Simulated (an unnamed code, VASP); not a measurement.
Ti5AlN6: VASP beside the unnamed code

```
Ti Al N
1.0
     2.98051    0.00000    0.00000
     0.00000    2.98051    0.00000
     0.00000    0.00000   12.73424
Ti Al N
5 1 6
Direct
  0.50000 0.50000 0.17020
  0.00000 0.00000 0.33169
  0.50000 0.50000 0.50000
  0.00000 0.00000 0.66831
  0.50000 0.50000 0.82980
  0.00000 0.00000 0.00000
  0.00000 0.00000 0.15986
  0.50000 0.50000 0.33418
  0.00000 0.00000 0.50000
  0.50000 0.50000 0.66582
  0.00000 0.00000 0.84014
  0.50000 0.50000 0.00000
```

Alike in both runs: functional PBE; k mesh 12 × 12 × 4; occupations gaussian, width 0.1 eV; no spin polarisation.

The unnamed code relaxed the structure, and its values are those at the end. VASP's run is a single point on that final structure, the one shown.

|  | VASP | unnamed code |
| --- | --- | --- |
| version | VASP 6.6.1 | unnamed code |
| potentials or method | VASP PAW PBE potentials, release 64 (Ti_sv, Al, N), cutoff 520 eV | scalar-relativistic, plane waves, PAW |
| valence electrons in the cell | 93 | 93 |

```csv
,VASP,unnamed code,unnamed code less VASP
gap on the k mesh at the Fermi level (eV),none,none,-
pressure (GPa),0.3,0.0,-0.34
```

A gap of «none» marks a metal or a gap that the smearing closes.

Run times:

|  | VASP | unnamed code |
| --- | --- | --- |
| wall time | not given | 6.4 min |
| run on | 1 core | 1 thread |
| processor | Intel Xeon Platinum 8259CL (Skylake/Cascade Lake) | Intel Xeon at 2.5 GHz (Skylake/Cascade Lake) |
| launch command | `mpirun -np 1 vasp_std > vasp.out` | `dft run input.yaml --threads 1 --pin off --max-ram 2560MiB --backend cpu --events-out ev --progress --plain --runs-dir out` |

Each run was timed once on a shared host, so it is rough. The unnamed code's time covers its whole relaxation, of 5 steps. The unnamed code was a development build. These times show the scale of the cost.
